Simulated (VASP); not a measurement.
# NaSc (Pm-3m) in VASP: notebook

The runs below take NaSc through relaxation of cell and atoms, single point, with PBE.

Everything below comes from runs of VASP 6.6.1. Logs are shortened: lines on timing, memory, paths and dates and some standing lists are left out, and cuts for length are marked.

## (1) The cell of the first run

It takes space group Pm-3m (No. 221, cubic). Conventional cell: a = 3.451 Å, b = 3.451 Å, c = 3.451 Å, α = 90.00°, β = 90.00°, γ = 90.00°. Na (site symmetry m-3m) has 8 Sc at 2.99 Å and 6 Na at 3.45 Å within 3.9 Å. Sc (site symmetry m-3m) has 8 Na at 2.99 Å and 6 Sc at 3.45 Å within 3.9 Å.

## (2) Relaxation of cell and atoms, PBE

Contents of INCAR:

```
  PREC = Accurate
  ENCUT = 600
  EDIFF = 1E-6
  ISMEAR = 0
  SIGMA = 0.1
  LREAL = False
  LASPH = True
  NELM = 80
  ALGO = Normal
  ISIF = 3
  LWAVE = False
  LCHARG = False
  GGA = PE
  IBRION = 2
  NSW = 90
  EDIFFG = -0.04
```

Contents of KPOINTS:

```
Automatic mesh
0
Gamma
  6 6 6
```

Contents of POSCAR:

```
NaSc
1.0
    3.4508996149      0.0000000000      0.0000000000
    0.0000000000      3.4508996149      0.0000000000
    0.0000000000      0.0000000000      3.4508996149
Na Sc
1 1
Direct
    0.0000000000      0.0000000000      0.0000000000
    0.5000000000      0.5000000000      0.5000000000
```

Potentials or basis: VASP PAW PBE potentials, release 64 (Na_pv, Sc_sv).

Started as:

```console
> cat potpaw_PBE.64/Na_pv/POTCAR potpaw_PBE.64/Sc_sv/POTCAR > POTCAR
> mpirun -np 1 vasp_std > vasp.out
```

OUTCAR:

```text
PREC = Accurate
   ENCUT = 600
   EDIFF = 1E-6
   ISMEAR = 0
   LREAL = False
   LASPH = True
   NELM = 80
   ISIF = 3
   GGA = PE
   IBRION = 2
   NSW = 90
   EDIFFG = -0.04

 ion  position               nearest neighbor table
   1  0.000  0.000  0.000-   2 2.99   2 2.99   2 2.99   2 2.99   2 2.99   2 2.99   2 2.99   2 2.99

   2  0.500  0.500  0.500-   1 2.99   1 2.99   1 2.99   1 2.99   1 2.99   1 2.99   1 2.99   1 2.99

  LATTYP: Found a simple cubic cell.
 ALAT       =     3.4508996149

  Lattice vectors:

 A1 = (   3.4508996149,   0.0000000000,   0.0000000000)
 A2 = (   0.0000000000,   3.4508996149,   0.0000000000)
 A3 = (   0.0000000000,   0.0000000000,   3.4508996149)

Analysis of symmetry for initial positions (statically):
=====================================================================
 Subroutine PRICEL returns:
 Original cell was already a primitive cell.

 Routine SETGRP: Setting up the symmetry group for a
 simple cubic supercell.

 Subroutine GETGRP returns: Found 48 space group operations
 (whereof 48 operations were pure point group operations)
 out of a pool of 48 trial point group operations.

The static configuration has the point symmetry O_h .

Analysis of symmetry for dynamics (positions and initial velocities):
=====================================================================
 Subroutine PRICEL returns:
 Original cell was already a primitive cell.

 Routine SETGRP: Setting up the symmetry group for a
 simple cubic supercell.

 Subroutine GETGRP returns: Found 48 space group operations
 (whereof 48 operations were pure point group operations)
 out of a pool of 48 trial point group operations.

The dynamic configuration has the point symmetry O_h .

 Subroutine INISYM returns: Found 48 space group operations
 (whereof 48 operations are pure point group operations),
 and found     1 'primitive' translations

----------------------------------------------------------------------------------------

                                     Primitive cell

  volume of cell :      41.0958

  direct lattice vectors                    reciprocal lattice vectors
     3.450899615  0.000000000  0.000000000     0.289779510  0.000000000  0.000000000
     0.000000000  3.450899615  0.000000000     0.000000000  0.289779510  0.000000000
     0.000000000  0.000000000  3.450899615     0.000000000  0.000000000  0.289779510

  length of vectors
     3.450899615  3.450899615  3.450899615     0.289779510  0.289779510  0.289779510

  position of ions in fractional coordinates (direct lattice)
     0.000000000  0.000000000  0.000000000
     0.500000000  0.500000000  0.500000000

  ion indices of the primitive-cell ions
   primitive index   ion index
                 1           1
                 2           2

----------------------------------------------------------------------------------------

 KPOINTS: Automatic mesh

Automatic generation of k-mesh.
 Grid dimensions read from file:
 generate k-points for:    6    6    6

 Generating k-lattice:

  Cartesian coordinates                     Fractional coordinates (reciprocal lattice)
     0.048296585  0.000000000  0.000000000     0.166666667  0.000000000  0.000000000
     0.000000000  0.048296585  0.000000000     0.000000000  0.166666667  0.000000000
     0.000000000  0.000000000  0.048296585     0.000000000  0.000000000  0.166666667

  Length of vectors
     0.048296585  0.048296585  0.048296585

  Shift w.r.t. Gamma in fractional coordinates (k-lattice)
     0.000000000  0.000000000  0.000000000

 Subroutine IBZKPT returns following result:
 ===========================================

 Found     20 irreducible k-points:

 Following reciprocal coordinates:
            Coordinates               Weight
  0.000000  0.000000  0.000000      1.000000
  0.166667  0.000000  0.000000      6.000000
  0.333333  0.000000  0.000000      6.000000
  0.500000  0.000000  0.000000      3.000000
  0.166667  0.166667  0.000000     12.000000
  0.333333  0.166667  0.000000     24.000000
[... 12 lines left out ...]
  0.500000  0.500000  0.333333      6.000000
  0.500000  0.500000  0.500000      1.000000
   k-points           NKPTS =     20   k-points in BZ     NKDIM =     20   number of bands    NBANDS=     13
   number of dos      NEDOS =    301   number of ions     NIONS =      2
   total plane-waves  NPLWV =  21952
   dimension x,y,z NGX =    28 NGY =   28 NGZ =   28
   dimension x,y,z NGXF=    56 NGYF=   56 NGZF=   56
   ions per type =               1   1
   NGX,Y,Z   is equivalent  to a cutoff of  13.49, 13.49, 13.49 a.u.
   NGXF,Y,Z  is equivalent  to a cutoff of  26.98, 26.98, 26.98 a.u.
 SYSTEM =  unknown system
   PREC   = accura    normal or accurate (medium, high low for compatibility)
   ISTART =      0    job   : 0-new  1-cont  2-samecut
   ICHARG =      2    charge: 1-file 2-atom 10-const
   ISPIN  =      1    spin polarized calculation?
   LNONCOLLINEAR =      F non collinear calculations
   LSORBIT =      F    spin-orbit coupling
   LASPH  =      T    aspherical Exc in radial PAW
   ENCUT  =  600.0 eV  44.10 Ry    6.64 a.u.   6.89  6.89  6.89*2*pi/ulx,y,z
   NELM   =     80;   NELMIN=  2; NELMDL= -5     # of ELM steps
   EDIFF  = 0.1E-05   stopping-criterion for ELM
   LREAL  =      F    real-space projection
   EDIFFG = -.4E-01   stopping-criterion for IOM
   NSW    =     90    number of steps for IOM
   IBRION =      2    ionic relax: 0-MD 1-quasi-New 2-CG
   NFREE  =      1    steps in history (QN), initial steepest desc. (CG)
   ISIF   =      3    stress and relaxation
   ISYM   =      2    0-nonsym 1-usesym 2-fastsym
   POTIM  = 0.5000    time-step for ionic-motion
   TEBEG  =    0.0;   TEEND  =   0.0 temperature during run
   PSTRESS=    0.0 pullay stress
   NELECT =      18.0000    total number of electrons
   NUPDOWN=      -1.0000    fix difference up-down
   EMIN   =  10.00;   EMAX   =-10.00  energy-range for DOS
   EFERMI =   0.00;   METHOD = LEGACY
   ISMEAR =     0;   SIGMA  =   0.10  broadening in eV -4-tet -1-fermi 0-gaus
   EFERMI_NEDOS =   21; number of points for ismear=-14 and -15
   IALGO  =     38    algorithm
   IMIX   =      4    mixing-type and parameters
     AMIX     =   0.40;   BMIX     =  1.00
     AMIX_MAG =   1.60;   BMIX_MAG =  1.00
  volume/ion in A,a.u.               =      20.55       138.66
  Fermi-wavevector in a.u.,A,eV,Ry     =   1.243273  2.349446 21.030919  1.545729
  Thomas-Fermi vector in A             =   2.377591
   LORBIT       =      0    0 simple, 1 ext, 2 COOP (PROOUT), +10 PAW based schemes
   GGA     = PE    functional components
   LHFCALC =     F    Hartree Fock is set to
   AEXX    =    0.0000 exact exchange contribution
   IVDW    =     0    specifies the selected vdW correction
   LEPSILON=     F    determine dielectric tensor
   LRPA    =     F    only Hartree local field effects (RPA)
 conjugate gradient relaxation of ions
 non-spin polarized calculation
 Gauss-broadening in eV      SIGMA  =   0.10
  energy-cutoff  :      600.00
  volume of cell :       41.10
 maximum number of plane-waves:      1406
 NGX is ok and might be reduce to    28

--------------------------------------- Ionic step        1  -------------------------------------------

 number of electron      18.0000002 magnetization

 Free energy of the ion-electron system (eV)
  ---------------------------------------------------
  ext. energy  EPLUGINS =         0.00000000
  ---------------------------------------------------
  free energy    TOTEN  =        -5.90122213 eV

  energy without entropy =       -5.88483112  energy(sigma->0) =       -5.89302663

 E-fermi :   3.6152     XC(G=0):  -9.5569

 val. band max:        3.5692410092   @ k =   0.3333   0.3333   0.1667
 cond. band min:       3.6597933452   @ k =   0.5000   0.3333   0.3333
 fundamental gap:      0.0905523360
 Fermi energy:         3.6151636796

 k-point     1 :       0.0000    0.0000    0.0000
  band No.  band energies     occupation
      1     -46.0733      2.00000
      2     -24.6696      2.00000
      3     -24.6696      2.00000
      4     -24.6696      2.00000
      5     -19.9546      2.00000
      6     -19.9546      2.00000
      7     -19.9546      2.00000
      8      -1.4235      2.00000
      9       3.3321      1.99994
     10       3.3321      1.99994
     11       6.2188      0.00000
     12       6.2188      0.00000
     13       6.2188      0.00000

 k-point     2 :       0.1667    0.0000    0.0000
  band No.  band energies     occupation
      1     -46.0708      2.00000
      2     -24.7014      2.00000
      3     -24.6661      2.00000
      4     -24.6661      2.00000
      5     -19.9705      2.00000
      6     -19.9549      2.00000
      7     -19.9549      2.00000
      8      -1.0212      2.00000
      9       3.3904      1.99852
     10       3.4640      1.96746
     11       5.9241      0.00000
     12       5.9241      0.00000
     13       6.2500      0.00000
[... 371 lines left out ...]
 VOLUME and BASIS-vectors are now :
 -----------------------------------------------------------------------------
  energy-cutoff  :      600.00
  volume of cell :       57.09
      direct lattice vectors                 reciprocal lattice vectors
     3.850460637  0.000000000  0.000000000     0.259709187 -0.000000000  0.000000000
     0.000000000  3.850460637  0.000000000    -0.000000000  0.259709187  0.000000000
    -0.000000000 -0.000000000  3.850460637    -0.000000000 -0.000000000  0.259709187

 POSITION                                       TOTAL-FORCE (eV/Angst)
 -----------------------------------------------------------------------------------
      0.00000      0.00000      0.00000        -0.000000      0.000000      0.000000
      1.92523      1.92523      1.92523         0.000000     -0.000000      0.000000
 -----------------------------------------------------------------------------------
    total drift:                                0.000000      0.000000      0.000000

  FREE ENERGIE OF THE ION-ELECTRON SYSTEM (eV)
  ---------------------------------------------------
  free  energy   TOTEN  =        -6.3931269527 eV

  energy  without entropy=       -6.3732823700  energy(sigma->0) =       -6.38320466

--------------------------------------- Ionic step        4  -------------------------------------------

 number of electron      17.9999997 magnetization

 Free energy of the ion-electron system (eV)
  ---------------------------------------------------
  ext. energy  EPLUGINS =         0.00000000
  ---------------------------------------------------
  free energy    TOTEN  =        -6.39562863 eV

  energy without entropy =       -6.37587157  energy(sigma->0) =       -6.38575010

 E-fermi :   2.0498     XC(G=0):  -8.4166

 val. band max:        2.0349016505   @ k =   0.1667   0.1667   0.0000
 cond. band min:       2.1004845377   @ k =   0.5000   0.3333   0.3333
 fundamental gap:      0.0655828872
 Fermi energy:         2.0498481475

 k-point     1 :       0.0000    0.0000    0.0000
  band No.  band energies     occupation
      1     -48.3869      2.00000
      2     -26.9746      2.00000
      3     -26.9746      2.00000
      4     -26.9746      2.00000
      5     -21.5766      2.00000
      6     -21.5766      2.00000
      7     -21.5766      2.00000
      8      -2.3673      2.00000
      9       1.9290      1.91245
     10       1.9290      1.91245
     11       3.7988      0.00000
     12       3.7988      0.00000
     13       3.7988      0.00000

 k-point     2 :       0.1667    0.0000    0.0000
  band No.  band energies     occupation
      1     -48.3863      2.00000
      2     -26.9844      2.00000
      3     -26.9737      2.00000
      4     -26.9737      2.00000
      5     -21.5816      2.00000
      6     -21.5765      2.00000
      7     -21.5765      2.00000
      8      -2.0543      2.00000
      9       1.9260      1.92015
     10       2.0143      1.38519
     11       3.6089      0.00000
     12       3.6089      0.00000
     13       3.8173      0.00000
[... 299 lines left out ...]
 VOLUME and BASIS-vectors are now :
 -----------------------------------------------------------------------------
  energy-cutoff  :      600.00
  volume of cell :       55.87
      direct lattice vectors                 reciprocal lattice vectors
     3.822971189  0.000000000  0.000000000     0.261576651 -0.000000000  0.000000000
     0.000000000  3.822971189  0.000000000    -0.000000000  0.261576651  0.000000000
    -0.000000000 -0.000000000  3.822971189    -0.000000000 -0.000000000  0.261576651

 POSITION                                       TOTAL-FORCE (eV/Angst)
 -----------------------------------------------------------------------------------
      0.00000      0.00000      0.00000        -0.000000      0.000000      0.000000
      1.91149      1.91149      1.91149         0.000000     -0.000000      0.000000
 -----------------------------------------------------------------------------------
    total drift:                                0.000000      0.000000      0.000000

  FREE ENERGIE OF THE ION-ELECTRON SYSTEM (eV)
  ---------------------------------------------------
  free  energy   TOTEN  =        -6.3956286294 eV

  energy  without entropy=       -6.3758715664  energy(sigma->0) =       -6.38575010

 reached required accuracy - stopping structural energy minimisation
```

Run time: 63 s. Hardware: 1 thread of Intel Xeon 8259CL, shared host; peak memory 0.17 GiB.

What came out:

- Free energy: -6.3956 eV
- Relaxed volume: 27.94 Å³/atom
- Relaxed cell: a = 3.823 Å, b = 3.823 Å, c = 3.823 Å, α = 90.00°, β = 90.00°, γ = 90.00°
- Space group after relaxing (to 0.1 Å): Pm-3m (No. 221)
- Energy gained by relaxing: 247.2 meV/atom
- Ionic steps: 4
- Pressure after relaxing: -0.1 GPa
- Band gap on the k mesh: zero (bands 9 and 10 overlap by 0.35 eV)

Step by step:
```tsv
step	energy change (eV)	largest force (eV/Å)	pressure (GPa)	volume (Å³)
1	0.0000	0.0000	13.77	41.10
2	-0.4781	0.0000	1.71	52.52
3	-0.4919	0.0000	-0.55	57.09
4	-0.4944	0.0000	-0.07	55.87
```

Final structure:
```
Na Sc
1.0
     3.82297    0.00000    0.00000
     0.00000    3.82297    0.00000
     0.00000    0.00000    3.82297
Na Sc
1 1
Cartesian
  0.0000 0.0000 0.0000
  1.9115 1.9115 1.9115
```

Levels at points of the mesh, in eV from the Fermi level:
| k point | band 6 | band 7 | band 8 | band 9 | band 10 | band 11 | band 12 | band 13 |
| --- | --- | --- | --- | --- | --- | --- | --- | --- |
| (0.00, 0.00, 0.00) | -23.63 | -23.63 | -4.42 | -0.12 | -0.12 | 1.75 | 1.75 | 1.75 |
| (0.50, 0.00, 0.00) | -23.63 | -23.63 | -2.23 | -1.46 | 0.25 | 1.10 | 1.10 | 1.82 |
| (0.50, 0.50, 0.00) | -23.64 | -23.62 | -0.85 | -0.44 | 0.59 | 0.59 | 1.21 | 1.21 |
| (0.50, 0.50, 0.50) | -23.64 | -23.64 | -0.23 | -0.23 | -0.23 | 2.23 | 2.23 | 2.70 |

Caveat: the volume moved by over 15 % at a fixed basis, so the end points are rough.

## (3) Single point, PBE

This run uses another cell than the first one, of 27.86 Å³/atom.

Contents of INCAR:

```
PREC = Accurate
ENCUT = 520
EDIFF = 1E-6
ISMEAR = 0
SIGMA = 0.1
LREAL = F
LASPH = T
NELM = 80
ALGO = Normal
ISIF = 2
LWAVE = F
LCHARG = T
GGA = PE
LELF = T
LVHAR = T
NBANDS = 16
```

Contents of KPOINTS:

```
Automatic mesh
0
Gamma
  14 14 14
```

Contents of POSCAR:

```
NaSc
1.0
    3.8195882734      0.0000000000      0.0000000000
    0.0000000000      3.8195882734      0.0000000000
    0.0000000000      0.0000000000      3.8195882734
Na Sc
1 1
Direct
    0.0000000000      0.0000000000      0.0000000000
    0.5000000000      0.5000000000      0.5000000000
```

Potentials or basis: VASP PAW PBE potentials, release 64 (Na_pv, Sc_sv).

Started as:

```console
> cat potpaw_PBE.64/Na_pv/POTCAR potpaw_PBE.64/Sc_sv/POTCAR > POTCAR
> mpirun -np 1 vasp_std > vasp.out
```

Run time: 2.2 min. Hardware: 1 thread of Intel Xeon 8259CL, shared host; peak memory 0.23 GiB.

It converged, with:

```
Free energy            : -6.4029 eV
Pressure               : 0.0 GPa
Band gap on the k mesh : zero (bands 9 and 10 overlap by 0.46 eV)
```

Levels at points of the mesh, in eV from the Fermi level:
| k point | band 6 | band 7 | band 8 | band 9 | band 10 | band 11 | band 12 | band 13 |
| --- | --- | --- | --- | --- | --- | --- | --- | --- |
| (0.00, 0.00, 0.00) | -23.61 | -23.61 | -4.42 | -0.12 | -0.12 | 1.75 | 1.75 | 1.75 |
| (0.50, 0.00, 0.00) | -23.61 | -23.61 | -2.23 | -1.46 | 0.25 | 1.10 | 1.10 | 1.82 |
| (0.50, 0.50, 0.00) | -23.62 | -23.61 | -0.85 | -0.44 | 0.59 | 0.59 | 1.21 | 1.21 |
| (0.50, 0.50, 0.50) | -23.62 | -23.62 | -0.23 | -0.23 | -0.23 | 2.23 | 2.23 | 2.71 |

## (4) Relaxation of cell and atoms, PBE

This run uses another cell than the first one, of 27.49 Å³/atom.

Contents of INCAR:

```
PREC     = Accurate       # precision mode
ENCUT    = 600            # plane-wave cutoff, eV
EDIFF    = 1E-7           # SCF threshold, eV
ISMEAR   = 0              # smearing method
SIGMA    = 0.1            # smearing width, eV
LREAL    = False          # projectors in reciprocal space
LASPH    = True           # aspherical terms in the spheres
NELM     = 60             # most SCF steps
ALGO     = Normal         # electronic algorithm
ISIF     = 3              # what is computed and relaxed
LWAVE    = False          # write WAVECAR
LCHARG   = False          # write CHGCAR
GGA      = PE             # functional
IBRION   = 2              # ionic algorithm
NSW      = 100            # ionic steps
EDIFFG   = -0.01          # ionic threshold
```

KPOINTS is that of step 3.

Contents of POSCAR:

```
NaSc
1.0
    3.8025788947      0.0000000000      0.0000000000
    0.0000000000      3.8025788947      0.0000000000
    0.0000000000      0.0000000000      3.8025788947
Na Sc
1 1
Direct
    0.0000000000      0.0000000000      0.0000000000
    0.5000000000      0.5000000000      0.5000000000
```

Started as:

```console
> cat potpaw_PBE.64/Na_pv/POTCAR potpaw_PBE.64/Sc_sv/POTCAR > POTCAR
> mpirun -np 1 vasp_std > vasp.out
```

It took 3.9 min on 1 thread of Intel Xeon 8259CL, shared host; peak memory 0.26 GiB.

Results (log left out):

```yaml
Free_energy: -6.4028 eV
Relaxed_volume: 27.88 Å³/atom
Relaxed_cell: a = 3.821 Å, b = 3.821 Å, c = 3.821 Å, α = 90.00°, β = 90.00°, γ = 90.00°
Space_group_after_relaxing_to_0.1_Å: Pm-3m (No. 221)
Energy_gained_by_relaxing: 0.5 meV/atom
Ionic_steps: 3
Pressure_after_relaxing: 0.0 GPa
Band_gap_on_the_k_mesh: zero (bands 9 and 10 overlap by 0.46 eV)
```

The path:
| step | energy change (eV) | largest force (eV/Å) | pressure (GPa) | volume (Å³) |
| --- | --- | --- | --- | --- |
| 1 | 0.0000 | 0.0000 | 0.38 | 54.98 |
| 2 | -0.0008 | 0.0000 | 0.13 | 55.50 |
| 3 | -0.0009 | 0.0000 | 0.01 | 55.77 |

Final structure:
```xyz
2
Lattice="3.8206 0.0000 0.0000 0.0000 3.8206 0.0000 0.0000 0.0000 3.8206" Properties=species:S:1:pos:R:3 pbc="T T T"
Na    0.0000    0.0000    0.0000
Sc    1.9103    1.9103    1.9103
```

Levels at points of the mesh, in eV from the Fermi level:
```
           k point  band 6  band 7  band 8  band 9  band 10  band 11  band 12  band 13
(0.00, 0.00, 0.00)  -23.61  -23.61   -4.42   -0.12    -0.12     1.75     1.75     1.75
(0.50, 0.00, 0.00)  -23.61  -23.61   -2.23   -1.46     0.25     1.10     1.10     1.82
(0.50, 0.50, 0.00)  -23.63  -23.61   -0.85   -0.44     0.59     0.59     1.21     1.21
(0.50, 0.50, 0.50)  -23.63  -23.63   -0.23   -0.23    -0.23     2.23     2.23     2.71
```

## (5) Overview

| task | cell | k mesh | cutoff (eV) | gap on the mesh (eV) | pressure (GPa) | relaxed volume (Å³/atom) |
| --- | --- | --- | --- | --- | --- | --- |
| relaxation of cell and atoms | relaxed from a = 3.451 Å, 2 atoms | 6 × 6 × 6 | 600 | none | -0.1 | 27.94 |
| single point | a = 3.820 Å, 2 atoms | 14 × 14 × 14 | 520 | none | 0.0 | - |
| relaxation of cell and atoms | relaxed from a = 3.803 Å, 2 atoms | 14 × 14 × 14 | 600 | none | 0.0 | 27.88 |

Alike in all rows: level PBE; potentials or basis VASP PAW PBE potentials, release 64 (Na_pv, Sc_sv); no spin polarisation; smearing gaussian 0.1 eV.

Caveats: the volume moved by over 15 % at a fixed basis, so the end points are rough (at least some runs).

Absolute energies hang on the potentials; compare differences alone.

The gap in the log of VASP goes by the Fermi energy; the results here count the filled bands.